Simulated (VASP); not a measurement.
# Te2W in VASP: single point with PBE+D3(BJ)

Aim: the single point of Te2W with PBE+D3(BJ).

All numbers are computed with VASP 6.6.1; they aren't measurements. Logs are shortened: lines on timing, memory, paths and dates and some standing lists are left out, and cuts for length are marked.

## 1. The cell of the first run

The cell holds a slab with vacuum, 3 atoms: a = 3.510 Å, b = 3.510 Å, c = 32.000 Å, α = 90.00°, β = 90.00°, γ = 120.00°.

## 2. Single point, PBE+D3(BJ)

INCAR reads:

```
PREC = Accurate
ENCUT = 400
EDIFF = 1E-6
ISMEAR = 0
SIGMA = 0.1
LREAL = False
LASPH = True
NELM = 120
ALGO = Normal
ISIF = 2
LWAVE = False
LCHARG = False
LDIPOL = True
IDIPOL = 3
DIPOL = 0.5 0.5 0.500
GGA = PE
IVDW = 12
NBANDS = 20
GGA_COMPAT = False
NELMDL = -8
```

KPOINTS reads:

```
regular mesh
0
Gamma
  6 6 1
```

POSCAR reads:

```
Te2W
1.0
    3.5098377619      0.0000000000      0.0000000000
   -1.7549188810      3.0396086650      0.0000000000
    0.0000000000      0.0000000000     32.0000000000
W Te
1 2
Direct
    0.0000000000      0.0000000000      0.5000000000
    0.3333333333      0.6666666667      0.5570032069
    0.3333333333      0.6666666667      0.4429967931
```

Potentials or basis: VASP PAW PBE potentials, release 64 (W_sv, Te).

Launch:

```bash
> cat potpaw_PBE.64/W_sv/POTCAR potpaw_PBE.64/Te/POTCAR > POTCAR
> mpirun -np 1 vasp_std > vasp.out
```

OUTCAR:

```text
PREC = Accurate
   ENCUT = 400
   EDIFF = 1E-6
   ISMEAR = 0
   LREAL = False
   LASPH = True
   NELM = 120
   ISIF = 2
   GGA = PE
   IVDW = 12
   NELMDL = -8
 IVDW          = 12

 ion  position               nearest neighbor table
   1  0.000  0.000  0.500-   2 2.73   3 2.73   2 2.73   3 2.73   2 2.73   3 2.73
   2  0.333  0.667  0.557-   1 2.73   1 2.73   1 2.73   3 3.65
   3  0.333  0.667  0.443-   1 2.73   1 2.73   1 2.73   2 3.65

  LATTYP: Found a hexagonal cell.
 ALAT       =     3.5098377619
 C/A-ratio  =     9.1172305305

  Lattice vectors:

 A1 = (   3.5098377619,   0.0000000000,   0.0000000000)
 A2 = (  -1.7549188810,   3.0396086650,   0.0000000000)
 A3 = (   0.0000000000,   0.0000000000,  32.0000000000)

Analysis of symmetry for initial positions (statically):
=====================================================================
 Subroutine PRICEL returns:
 Original cell was already a primitive cell.

 Routine SETGRP: Setting up the symmetry group for a
 hexagonal supercell.

 Subroutine GETGRP returns: Found 12 space group operations
 (whereof 12 operations were pure point group operations)
 out of a pool of 24 trial point group operations.

The static configuration has the point symmetry D_3h.

Analysis of symmetry for dynamics (positions and initial velocities):
=====================================================================
 Subroutine PRICEL returns:
 Original cell was already a primitive cell.

 Routine SETGRP: Setting up the symmetry group for a
 hexagonal supercell.

 Subroutine GETGRP returns: Found 12 space group operations
 (whereof 12 operations were pure point group operations)
 out of a pool of 24 trial point group operations.

The dynamic configuration has the point symmetry D_3h.

 Subroutine INISYM returns: Found 12 space group operations
 (whereof 12 operations are pure point group operations),
 and found     1 'primitive' translations

----------------------------------------------------------------------------------------

                                     Primitive cell

  volume of cell :     341.3931

  direct lattice vectors                    reciprocal lattice vectors
     3.509837762  0.000000000  0.000000000     0.284913454  0.164494859  0.000000000
    -1.754918881  3.039608665  0.000000000     0.000000000  0.328989719  0.000000000
     0.000000000  0.000000000 32.000000000     0.000000000  0.000000000  0.031250000

  length of vectors
     3.509837762  3.509837762 32.000000000     0.328989719  0.328989719  0.031250000

  position of ions in fractional coordinates (direct lattice)
     0.000000000  0.000000000  0.500000000
     0.333333333  0.666666667  0.557003207
[... 71 lines left out ...]
   PSTRESS=    0.0 pullay stress
   NELECT =      26.0000    total number of electrons
   NUPDOWN=      -1.0000    fix difference up-down
   EMIN   =  10.00;   EMAX   =-10.00  energy-range for DOS
   EFERMI =   0.00;   METHOD = LEGACY
   ISMEAR =     0;   SIGMA  =   0.10  broadening in eV -4-tet -1-fermi 0-gaus
   EFERMI_NEDOS =   21; number of points for ismear=-14 and -15
   IALGO  =     38    algorithm
   IMIX   =      4    mixing-type and parameters
     AMIX     =   0.40;   BMIX     =  1.00
     AMIX_MAG =   1.60;   BMIX_MAG =  1.00
  volume/ion in A,a.u.               =     113.80       767.94
  Fermi-wavevector in a.u.,A,eV,Ry     =   0.693928  1.311334  6.551695  0.481536
  Thomas-Fermi vector in A             =   1.776279
   LORBIT       =      0    0 simple, 1 ext, 2 COOP (PROOUT), +10 PAW based schemes
   GGA     = PE    functional components
   LHFCALC =     F    Hartree Fock is set to
   AEXX    =    0.0000 exact exchange contribution
   IVDW    =    12    specifies the selected vdW correction
   LEPSILON=     F    determine dielectric tensor
   LRPA    =     F    only Hartree local field effects (RPA)
 non-spin polarized calculation
 Gauss-broadening in eV      SIGMA  =   0.10
  energy-cutoff  :      400.00
  volume of cell :      341.39
 maximum number of plane-waves:      6244
 NGX is ok and might be reduce to    24
   NGX = 11   NGY = 11   NGZ =105

 dipolmoment           0.000000      0.000000      0.000000 electrons x Angstroem

 number of electron      26.0000001 magnetization

 dipolmoment           0.000000      0.000000     -0.000000 electrons x Angstroem

 Free energy of the ion-electron system (eV)
  ---------------------------------------------------
  ext. energy  EPLUGINS =         0.00000000
  ---------------------------------------------------
  free energy    TOTEN  =       -19.41646740 eV

  energy without entropy =      -19.41646740  energy(sigma->0) =      -19.41646740

 E-fermi :  -1.4542     XC(G=0):  -2.6881

 val. band max:       -1.8847274027   @ k =   0.3333   0.3333   0.0000
 cond. band min:      -0.6934644116   @ k =   0.3333   0.3333   0.0000
 fundamental gap:      1.1912629911
 Fermi energy:        -1.4541638874

 k-point     1 :       0.0000    0.0000    0.0000
  band No.  band energies     occupation
      1     -75.8023      2.00000
      2     -40.0376      2.00000
      3     -39.9651      2.00000
      4     -39.9651      2.00000
      5     -15.0260      2.00000
      6     -13.8661      2.00000
[... 150 lines left out ...]
     19       3.1118      0.00000
     20       5.1465      0.00000

------------------------ aborting loop because EDIFF is reached ----------------------------------------

 vacuum level on the upper side and lower side of the slab       (xc-potential included)        -0.006        -0.006

 Edisp (eV)   -1.16589

 E8    (eV) :    -0.5827

  FORCE on cell =-STRESS in cart. coord.  units (eV):
  Direction    XX          YY          ZZ          XY          YZ          ZX
  --------------------------------------------------------------------------------------
  -------------------------------------------------------------------------------------
  Total      -0.00445    -0.00445     0.04430     0.00000    -0.00000    -0.00000
  in kB      -0.02088    -0.02088     0.20788     0.00000    -0.00000    -0.00000
  external pressure =        0.06 kB  Pullay stress =        0.00 kB

 VOLUME and BASIS-vectors are now :
 -----------------------------------------------------------------------------
  energy-cutoff  :      400.00
  volume of cell :      341.39
      direct lattice vectors                 reciprocal lattice vectors
     3.509837762  0.000000000  0.000000000     0.284913454  0.164494859  0.000000000
    -1.754918881  3.039608665  0.000000000     0.000000000  0.328989719  0.000000000
     0.000000000  0.000000000 32.000000000     0.000000000  0.000000000  0.031250000

 POSITION                                       TOTAL-FORCE (eV/Angst)
 -----------------------------------------------------------------------------------
      0.00000      0.00000     16.00000         0.000000     -0.000000      0.000000
     -0.00000      2.02641     17.82410        -0.000000      0.000000      0.017780
     -0.00000      2.02641     14.17590        -0.000000      0.000000     -0.017780
 -----------------------------------------------------------------------------------
    total drift:                                0.000000     -0.000000     -0.000000

  FREE ENERGIE OF THE ION-ELECTRON SYSTEM (eV)
  ---------------------------------------------------
  free  energy   TOTEN  =       -20.5823586389 eV

  energy  without entropy=      -20.5823586389  energy(sigma->0) =      -20.58235864

 vacuum level on the upper side and lower side of the slab         2.761         2.761
```

OSZICAR:

```text
N       E                     dE             d eps       ncg     rms          rms(c)
DAV:   1     0.135089568557E+03    0.13509E+03   -0.11251E+04   360   0.772E+02
DAV:   2    -0.758504951851E+01   -0.14267E+03   -0.13906E+03   400   0.177E+02
DAV:   3    -0.198446123061E+02   -0.12260E+02   -0.12113E+02   400   0.502E+01
[... 17 lines left out ...]
DAV:  21    -0.194164483208E+02   -0.27563E-04   -0.60578E-07   308   0.193E-03    0.259E-03
DAV:  22    -0.194164611441E+02   -0.12823E-04   -0.24151E-07   256   0.154E-03    0.126E-03
DAV:  23    -0.194164649384E+02   -0.37942E-05   -0.66609E-08   236   0.822E-04    0.712E-04
DAV:  24    -0.194164667202E+02   -0.17818E-05   -0.22100E-08   208   0.390E-04    0.478E-04
DAV:  25    -0.194164674039E+02   -0.68374E-06   -0.95410E-09   192   0.406E-04
   1 F= -.20582359E+02 E0= -.20582359E+02  d E =-.278604E-10
```

Run time: 66 s. Hardware: 1 thread of Intel Xeon 8481C, shared host; peak memory 0.33 GiB.

What came out:

- Free energy: -20.5824 eV
- Largest force: 0.018 eV/Å
- Band gap on the k mesh: 1.19 eV
- Dispersion energy per atom: -0.389 eV

Forces on the atoms (eV/Å):
```
W    0.000  0.000  0.000
Te   0.000  0.000  0.018
Te   0.000  0.000 -0.018
```

Levels at points of the mesh, in eV from the valence-band top:
| k point | band 11 | band 12 | band 13 | band 14 | band 15 | band 16 |
| --- | --- | --- | --- | --- | --- | --- |
| (0.00, 0.00, 0.00) | -0.84 | -0.84 | -0.63 | 3.19 | 3.19 | 3.46 |
| (0.50, 0.00, 0.00) | -1.89 | -1.02 | -0.44 | 1.85 | 2.12 | 2.96 |

Caveat: spin-orbit coupling is left out, which moves the levels of the heavy elements.
